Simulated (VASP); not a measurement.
## K3C: single point with PBE

K3C:

```
K C
1.0
     5.02079    0.00000    0.00000
     0.00000    5.02079    0.00000
     0.00000    0.00000    5.02079
K C
3 1
Cartesian
  0.0000 2.5104 2.5104
  2.5104 0.0000 2.5104
  2.5104 2.5104 0.0000
  0.0000 0.0000 0.0000
```

The cell was generated, and may not be a known phase.

```
Program             : VASP 6.6.1
Task                : single point
Functional          : PBE
Potentials or basis : VASP PAW PBE potentials, release 64 (K_sv, C)
Cutoff              : 600 eV
k mesh              : 4 × 4 × 4
Occupations         : gaussian, width 0.1 eV
Spin                : no spin polarisation
```

```json
{"Pressure": "0.6 GPa", "Band gap on the k mesh": "zero (an odd number of electrons rules out a gap without spin polarisation)"}
```

Levels at points of the mesh, in eV from the Fermi level:
```csv
k point,band 14,band 15,band 16,band 17,band 18,band 19
"(0.00, 0.00, 0.00)",-1.39,0.24,0.24,0.24,2.05,2.37
"(0.50, 0.00, 0.00)",-1.51,0.04,0.04,0.39,1.95,3.48
"(0.50, 0.50, 0.00)",-0.79,-0.79,-0.05,0.62,2.97,2.97
"(0.50, 0.50, 0.50)",-0.23,-0.23,-0.23,1.49,1.49,1.49
```

Wall time 53 s on 1 thread of Intel Xeon 8481C (shared host), peak memory 0.24 GiB.
